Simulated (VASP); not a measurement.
Here is a VASP 6.6.1 calculation.

Contents of INCAR:

```
  PREC = Accurate
  ENCUT = 520
  EDIFF = 1E-6
  ISMEAR = -1
  SIGMA = 0.1
  LREAL = False
  LASPH = True
  NELM = 60
  ALGO = Normal
  ISIF = 2
  LWAVE = False
  LCHARG = False
  GGA = RE
  NBANDS = 11
```

KPOINTS

```
regular mesh
0
Gamma
  26 26 26
```

POSCAR

```
Ni
1.0
   -1.4075377952      1.4075377952      1.4075377952
    1.4075377952     -1.4075377952      1.4075377952
    1.4075377952      1.4075377952     -1.4075377952
Ni
1
Direct
    0.0000000000      0.0000000000      0.0000000000
```

Potentials or basis: VASP PAW PBE potentials, release 64 (Ni).

Launch:

```bash
$ cat potpaw_PBE.64/Ni/POTCAR > POTCAR
$ mpirun -np 1 vasp_std > vasp.out
```

(1) Predict the pressure.

(2) What does it give for the band gap on the k mesh?

Answers

(1) 0.1 GPa.

(2) zero (band 5 reaches 9.31 eV, above the bottom of band 6 at 8.32 eV).

Caveat: the PAW data sets were made with another functional, which shifts forces and pressure a little; the run has no spin polarisation.

Time and hardware: the revPBE single point behind this took 78 s of wall time on one MPI rank of Intel Xeon 8259CL. The host was shared with other jobs, which can slow a run.
